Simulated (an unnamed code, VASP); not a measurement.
One calculation of Co, two programs

```
Co
1.0
     3.85560    0.00000    0.00000
    -1.92780    3.33905    0.00000
     0.00000    0.00000    2.37671
Co
3
Direct
  0.00000 0.00000 0.00000
  0.33333 0.66667 0.50000
  0.66667 0.33333 0.50000
```

Alike in both runs: functional LDA; k mesh 9 × 9 × 13; occupations fermi-dirac, width 0.05 eV; collinear spin.

The unnamed code relaxed the structure, and its values are those at the end. VASP's run is a single point on that final structure, the one shown.

```csv
,VASP,unnamed code
version,VASP 6.6.1,unnamed code
potentials or method,"VASP PAW LDA potentials, release 64 (Co), cutoff 520 eV","plane waves (420 eV) with PAW, scalar-relativistic"
valence electrons in the cell,27,51
```

The unnamed code gave:

```
pressure (GPa)                                                : 0.0
net moment per atom (μB)                                      : 1.58
size of the moment on the site where the two differ most (μB) : 1.61
```

Problem. What did VASP give for the same quantities?

Solution. Pressure (GPa): -1.4; net moment per atom (μB): 1.54; size of the moment on the site where the two differ most (μB): 1.54.

LDA's correlation is that of Perdew and Zunger in VASP and of Perdew and Wang (1992) in the unnamed code. Site moments also hang on the region over which each program counts them. VASP's potentials hold 27 valence electrons a cell and the unnamed code's 51, so a difference there can come from the potentials and not from the codes.
